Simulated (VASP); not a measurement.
# As in VASP: notebook

Aim: see how the results for As move with the level of theory and the settings. Levels: PBE, PBE+D3(BJ). Tasks: single point.

All numbers are computed with VASP 6.6.1; they aren't measurements. Logs are shortened: lines on timing, memory, paths and dates and some standing lists are left out, and cuts for length are marked.

## (1) The cell of the first run

The cell holds a slab with vacuum, 2 atoms: a = 3.572 Å, b = 3.572 Å, c = 28.574 Å, α = 90.00°, β = 90.00°, γ = 120.00°.

## (2) Single point, PBE

Contents of INCAR:

```
ALGO = Normal ; DIPOL = 0.5 0.5 0.500
EDIFF = 1E-6 ; ENCUT = 400
GGA = PE ; GGA_COMPAT = F
IDIPOL = 3 ; ISIF = 2
ISMEAR = 0 ; LASPH = T
LCHARG = F ; LDIPOL = T
LREAL = F ; LWAVE = F
NBANDS = 12 ; NELM = 120
NELMDL = -8 ; PREC = Accurate
SIGMA = 0.02
```

Contents of KPOINTS:

```
k-points
0
Gamma
  9 9 1
```

Contents of POSCAR:

```
As
1.0
    3.5716237959      0.0000000000      0.0000000000
   -1.7858118979      3.0931169400      0.0000000000
    0.0000000000      0.0000000000     28.5738425880
As
2
Direct
    0.3333333333      0.6666666667      0.4755447356
    0.6666666667      0.3333333333      0.5244552644
```

Potentials or basis: VASP PAW PBE potentials, release 64 (As).

Command:

```bash
$ cat potpaw_PBE.64/As/POTCAR > POTCAR
$ mpirun -np 1 vasp_std > vasp.out
```

OUTCAR:

```text
EDIFF = 1E-6
   ENCUT = 400
   GGA = PE
   ISIF = 2
   ISMEAR = 0
   LASPH = T
   LREAL = F
   NELM = 120
   NELMDL = -8
   PREC = Accurate

 ion  position               nearest neighbor table
   1  0.333  0.667  0.476-   2 2.49   2 2.49   2 2.49
   2  0.667  0.333  0.524-   1 2.49   1 2.49   1 2.49

  LATTYP: Found a hexagonal cell.
 ALAT       =     3.5716237959
 C/A-ratio  =     8.0002386088

  Lattice vectors:

 A1 = (   3.5716237959,   0.0000000000,   0.0000000000)
 A2 = (  -1.7858118979,   3.0931169400,   0.0000000000)
 A3 = (   0.0000000000,   0.0000000000,  28.5738425880)

Analysis of symmetry for initial positions (statically):
=====================================================================
 Subroutine PRICEL returns:
 Original cell was already a primitive cell.

 Routine SETGRP: Setting up the symmetry group for a
 hexagonal supercell.

 Subroutine GETGRP returns: Found 12 space group operations
 (whereof 12 operations were pure point group operations)
 out of a pool of 24 trial point group operations.

The static configuration has the point symmetry D_3d.

Analysis of symmetry for dynamics (positions and initial velocities):
=====================================================================
 Subroutine PRICEL returns:
 Original cell was already a primitive cell.

 Routine SETGRP: Setting up the symmetry group for a
 hexagonal supercell.

 Subroutine GETGRP returns: Found 12 space group operations
 (whereof 12 operations were pure point group operations)
 out of a pool of 24 trial point group operations.

The dynamic configuration has the point symmetry D_3d.

 Subroutine INISYM returns: Found 12 space group operations
 (whereof 12 operations are pure point group operations),
 and found     1 'primitive' translations

----------------------------------------------------------------------------------------

                                     Primitive cell

  volume of cell :     315.6681

  direct lattice vectors                    reciprocal lattice vectors
     3.571623796  0.000000000  0.000000000     0.279984695  0.161649239  0.000000000
    -1.785811898  3.093116940  0.000000000     0.000000000  0.323298478  0.000000000
     0.000000000  0.000000000 28.573842588     0.000000000  0.000000000  0.034997043

  length of vectors
     3.571623796  3.571623796 28.573842588     0.323298478  0.323298478  0.034997043

  position of ions in fractional coordinates (direct lattice)
     0.333333333  0.666666667  0.475544736
     0.666666667  0.333333333  0.524455264

  ion indices of the primitive-cell ions
   primitive index   ion index
                 1           1
                 2           2

----------------------------------------------------------------------------------------

 KPOINTS: k-points

Automatic generation of k-mesh.
 Grid dimensions read from file:
 generate k-points for:    9    9    1

 Generating k-lattice:

  Cartesian coordinates                     Fractional coordinates (reciprocal lattice)
     0.031109411  0.017961027  0.000000000     0.111111111  0.000000000  0.000000000
     0.000000000  0.035922053  0.000000000     0.000000000  0.111111111  0.000000000
     0.000000000  0.000000000  0.034997043     0.000000000  0.000000000  1.000000000

  Length of vectors
     0.035922053  0.035922053  0.034997043

  Shift w.r.t. Gamma in fractional coordinates (k-lattice)
     0.000000000  0.000000000  0.000000000

 Subroutine IBZKPT returns following result:
 ===========================================

 Found     12 irreducible k-points:

 Following reciprocal coordinates:
            Coordinates               Weight
  0.000000  0.000000  0.000000      1.000000
  0.111111 -0.000000  0.000000      6.000000
  0.222222 -0.000000  0.000000      6.000000
  0.333333  0.000000  0.000000      6.000000
  0.444444 -0.000000  0.000000      6.000000
  0.111111  0.111111  0.000000      6.000000
  0.222222  0.111111  0.000000     12.000000
  0.333333  0.111111  0.000000     12.000000
  0.444444  0.111111  0.000000      6.000000
  0.222222  0.222222  0.000000      6.000000
  0.333333  0.222222  0.000000     12.000000
  0.333333  0.333333  0.000000      2.000000
   k-points           NKPTS =     12   k-points in BZ     NKDIM =     12   number of bands    NBANDS=     12
   number of dos      NEDOS =    301   number of ions     NIONS =      2
   total plane-waves  NPLWV = 110592
   dimension x,y,z NGX =    24 NGY =   24 NGZ =  192
   dimension x,y,z NGXF=    48 NGYF=   48 NGZF=  384
   ions per type =               2
   NGX,Y,Z   is equivalent  to a cutoff of  11.17, 11.17, 11.17 a.u.
   NGXF,Y,Z  is equivalent  to a cutoff of  22.34, 22.34, 22.34 a.u.
 SYSTEM =  unknown system
   PREC   = accura    normal or accurate (medium, high low for compatibility)
   ISTART =      0    job   : 0-new  1-cont  2-samecut
   ICHARG =      2    charge: 1-file 2-atom 10-const
   ISPIN  =      1    spin polarized calculation?
   LNONCOLLINEAR =      F non collinear calculations
   LSORBIT =      F    spin-orbit coupling
   LASPH  =      T    aspherical Exc in radial PAW
   ENCUT  =  400.0 eV  29.40 Ry    5.42 a.u.   5.82  5.82 46.60*2*pi/ulx,y,z
   NELM   =    120;   NELMIN=  2; NELMDL= -8     # of ELM steps
   EDIFF  = 0.1E-05   stopping-criterion for ELM
   LREAL  =      F    real-space projection
   EDIFFG = 0.1E-04   stopping-criterion for IOM
   NSW    =      0    number of steps for IOM
   IBRION =     -1    ionic relax: 0-MD 1-quasi-New 2-CG
   NFREE  =      0    steps in history (QN), initial steepest desc. (CG)
   ISIF   =      2    stress and relaxation
   ISYM   =      2    0-nonsym 1-usesym 2-fastsym
   POTIM  = 0.5000    time-step for ionic-motion
   TEBEG  =    0.0;   TEEND  =   0.0 temperature during run
   PSTRESS=    0.0 pullay stress
   NELECT =      10.0000    total number of electrons
   NUPDOWN=      -1.0000    fix difference up-down
   EMIN   =  10.00;   EMAX   =-10.00  energy-range for DOS
   EFERMI =   0.00;   METHOD = LEGACY
   ISMEAR =     0;   SIGMA  =   0.02  broadening in eV -4-tet -1-fermi 0-gaus
   EFERMI_NEDOS =   21; number of points for ismear=-14 and -15
   IALGO  =     38    algorithm
   IMIX   =      4    mixing-type and parameters
     AMIX     =   0.40;   BMIX     =  1.00
     AMIX_MAG =   1.60;   BMIX_MAG =  1.00
  volume/ion in A,a.u.               =     157.83      1065.12
  Fermi-wavevector in a.u.,A,eV,Ry     =   0.518002  0.978881  3.650795  0.268326
  Thomas-Fermi vector in A             =   1.534686
   LORBIT       =      0    0 simple, 1 ext, 2 COOP (PROOUT), +10 PAW based schemes
   GGA     = PE    functional components
   LHFCALC =     F    Hartree Fock is set to
   AEXX    =    0.0000 exact exchange contribution
   IVDW    =     0    specifies the selected vdW correction
   LEPSILON=     F    determine dielectric tensor
   LRPA    =     F    only Hartree local field effects (RPA)
 non-spin polarized calculation
 Gauss-broadening in eV      SIGMA  =   0.02
  energy-cutoff  :      400.00
  volume of cell :      315.67
 maximum number of plane-waves:      5764
 NGX is ok and might be reduce to    24

 dipolmoment           0.000000      0.000000     -0.000000 electrons x Angstroem

 number of electron      10.0000000 magnetization

 dipolmoment           0.000000      0.000000      0.000000 electrons x Angstroem

 Free energy of the ion-electron system (eV)
  ---------------------------------------------------
  ext. energy  EPLUGINS =         0.00000000
  ---------------------------------------------------
  free energy    TOTEN  =        -9.32605525 eV

  energy without entropy =       -9.32605525  energy(sigma->0) =       -9.32605525

 E-fermi :  -3.8315     XC(G=0):  -1.8544

 val. band max:       -3.9475166551   @ k =   0.0000   0.0000   0.0000
 cond. band min:      -2.3951638432   @ k =   0.3333   0.0000   0.0000
 fundamental gap:      1.5523528119
 Fermi energy:        -3.8314691039

 k-point     1 :       0.0000    0.0000    0.0000
  band No.  band energies     occupation
      1     -17.6265      2.00000
      2     -11.2249      2.00000
      3      -4.6356      2.00000
      4      -3.9475      2.00000
      5      -3.9475      2.00000
      6      -1.9138      0.00000
      7      -0.4291      0.00000
      8      -0.4291      0.00000
      9       0.8141      0.00000
     10       1.0739      0.00000
     11       1.4521      0.00000
     12       1.7050      0.00000

 k-point     2 :       0.1111   -0.0000    0.0000
  band No.  band energies     occupation
      1     -17.4586      2.00000
      2     -11.1966      2.00000
      3      -5.3272      2.00000
      4      -4.5529      2.00000
      5      -4.3051      2.00000
      6      -1.3162      0.00000
      7      -0.3492      0.00000
      8      -0.0749      0.00000
      9       1.0605      0.00000
     10       1.2729      0.00000
     11       1.6454      0.00000
     12       1.9040      0.00000

 k-point     3 :       0.2222   -0.0000    0.0000
  band No.  band energies     occupation
      1     -16.9641      2.00000
      2     -11.2743      2.00000
      3      -6.9931      2.00000
      4      -4.9754      2.00000
      5      -4.4403      2.00000
      6      -2.1051      0.00000
      7       0.4196      0.00000
      8       0.4309      0.00000
      9       1.5090      0.00000
     10       1.8845      0.00000
     11       2.2254      0.00000
     12       2.4634      0.00000

 k-point     4 :       0.3333    0.0000    0.0000
  band No.  band energies     occupation
      1     -16.1850      2.00000
      2     -11.9098      2.00000
      3      -7.7144      2.00000
      4      -5.5397      2.00000
      5      -4.7859      2.00000
      6      -2.3952      0.00000
      7      -0.1501      0.00000
      8       0.5962      0.00000
      9       2.3330      0.00000
     10       2.5376      0.00000
     11       3.1196      0.00000
     12       3.4090      0.00000

 k-point     5 :       0.4444   -0.0000    0.0000
  band No.  band energies     occupation
      1     -15.3149      2.00000
      2     -12.9276      2.00000
      3      -7.5517      2.00000
      4      -5.8457      2.00000
      5      -5.4849      2.00000
      6      -2.0944      0.00000
      7      -0.7909      0.00000
      8       0.5776      0.00000
      9       2.3263      0.00000
     10       3.6352      0.00000
     11       4.2464      0.00000
     12       4.5530      0.00000

 k-point     6 :       0.1111    0.1111    0.0000
  band No.  band energies     occupation
      1     -17.1270      2.00000
      2     -11.2153      2.00000
      3      -6.4902      2.00000
      4      -5.1407      2.00000
      5      -4.4356      2.00000
      6      -1.1015      0.00000
      7      -0.5915      0.00000
      8       0.6802      0.00000
      9       1.4979      0.00000
     10       1.6252      0.00000
     11       2.0206      0.00000
     12       2.2895      0.00000

 k-point     7 :       0.2222    0.1111    0.0000
  band No.  band energies     occupation
      1     -16.4848      2.00000
      2     -11.5678      2.00000
      3      -7.4251      2.00000
      4      -6.0654      2.00000
      5      -4.4716      2.00000
      6      -1.6237      0.00000
      7      -0.0860      0.00000
      8       0.5621      0.00000
      9       2.0216      0.00000
     10       2.3601      0.00000
     11       2.7726      0.00000
     12       3.0349      0.00000

 k-point     8 :       0.3333    0.1111    0.0000
  band No.  band energies     occupation
      1     -15.6129      2.00000
      2     -12.4872      2.00000
      3      -7.6257      2.00000
      4      -6.4768      2.00000
      5      -5.0417      2.00000
      6      -1.5974      0.00000
      7      -0.3737      0.00000
      8       0.2182      0.00000
      9       2.7684      0.00000
     10       3.1061      0.00000
     11       3.7875      0.00000
     12       4.0674      0.00000

 k-point     9 :       0.4444    0.1111    0.0000
  band No.  band energies     occupation
      1     -14.9895      2.00000
      2     -13.2005      2.00000
      3      -7.5887      2.00000
      4      -6.3532      2.00000
      5      -5.6133      2.00000
      6      -1.0799      0.00000
      7      -1.0682      0.00000
      8       0.2704      0.00000
      9       2.4621      0.00000
     10       4.5574      0.00000
     11       4.6077      0.00000
     12       4.9683      0.00000

 k-point    10 :       0.2222    0.2222    0.0000
  band No.  band energies     occupation
      1     -15.7268      2.00000
      2     -12.2591      2.00000
      3      -7.3588      2.00000
      4      -7.2550      2.00000
      5      -4.7936      2.00000
      6      -1.0260      0.00000
      7      -0.8516      0.00000
      8       0.9310      0.00000
      9       2.9819      0.00000
     10       3.0326      0.00000
     11       3.6473      0.00000
     12       3.9167      0.00000

 k-point    11 :       0.3333    0.2222    0.0000
  band No.  band energies     occupation
      1     -14.8367      2.00000
      2     -13.1828      2.00000
      3      -8.0557      2.00000
      4      -6.6577      2.00000
      5      -5.4589      2.00000
      6      -1.6299      0.00000
      7      -0.1072      0.00000
      8       0.6538      0.00000
      9       3.4261      0.00000
     10       4.2442      0.00000
     11       4.5200      0.00000
     12       4.9680      0.00000

 k-point    12 :       0.3333    0.3333    0.0000
  band No.  band energies     occupation
      1     -13.9808      2.00000
      2     -13.9808      2.00000
      3      -8.4636      2.00000
      4      -6.0308      2.00000
      5      -6.0308      2.00000
      6      -2.0567      0.00000
      7       0.5925      0.00000
      8       0.5925      0.00000
      9       4.0904      0.00000
     10       5.0223      0.00000
     11       5.0223      0.00000
     12       5.7979      0.00000

------------------------ aborting loop because EDIFF is reached ----------------------------------------

 vacuum level on the upper side and lower side of the slab       (xc-potential included)        -0.007        -0.007

  FORCE on cell =-STRESS in cart. coord.  units (eV):
  Direction    XX          YY          ZZ          XY          YZ          ZX
  --------------------------------------------------------------------------------------
  -------------------------------------------------------------------------------------
  Total        0.5118219      0.5118219      0.1608126      0.0000000     -0.0000000      0.0000000
  in kB        2.5977582      2.5977582      0.8162063      0.0000000     -0.0000000      0.0000000
  external PRESSURE =       2.0039076 kB  Pullay stress =       0.0000000 kB

 VOLUME and BASIS-vectors are now :
 -----------------------------------------------------------------------------
  energy-cutoff  :      400.00
  volume of cell :      315.67
      direct lattice vectors                 reciprocal lattice vectors
     3.571623796  0.000000000  0.000000000     0.279984695  0.161649239  0.000000000
    -1.785811898  3.093116940  0.000000000     0.000000000  0.323298478  0.000000000
     0.000000000  0.000000000 28.573842588     0.000000000  0.000000000  0.034997043

 POSITION                                       TOTAL-FORCE (eV/Angst)
 -----------------------------------------------------------------------------------
     -0.00000      2.06208     13.58814         0.000000      0.000000     -0.120126
      1.78581      1.03104     14.98570        -0.000000      0.000000      0.120126
 -----------------------------------------------------------------------------------
    total drift:                                0.000000      0.000000      0.000000

  FREE ENERGIE OF THE ION-ELECTRON SYSTEM (eV)
  ---------------------------------------------------
  free  energy   TOTEN  =        -9.3260552470 eV

  energy  without entropy=       -9.3260552470  energy(sigma->0) =       -9.32605525

 vacuum level on the upper side and lower side of the slab         1.331         1.331
```

Run time: 2 min. Hardware: 1 thread of Intel Xeon 8481C, shared host; peak memory 0.31 GiB.

Results:

| Item | Value |
| --- | --- |
| Free energy | -9.3261 eV |
| Largest force | 0.120 eV/Å |
| Band gap on the k mesh | 1.55 eV (least direct gap 2.03 eV) |

Forces in eV/Å, atoms in the order of the input:
```
As   0.000  0.000 -0.120
As   0.000  0.000  0.120
```

(Continued in part 2 of 2.)
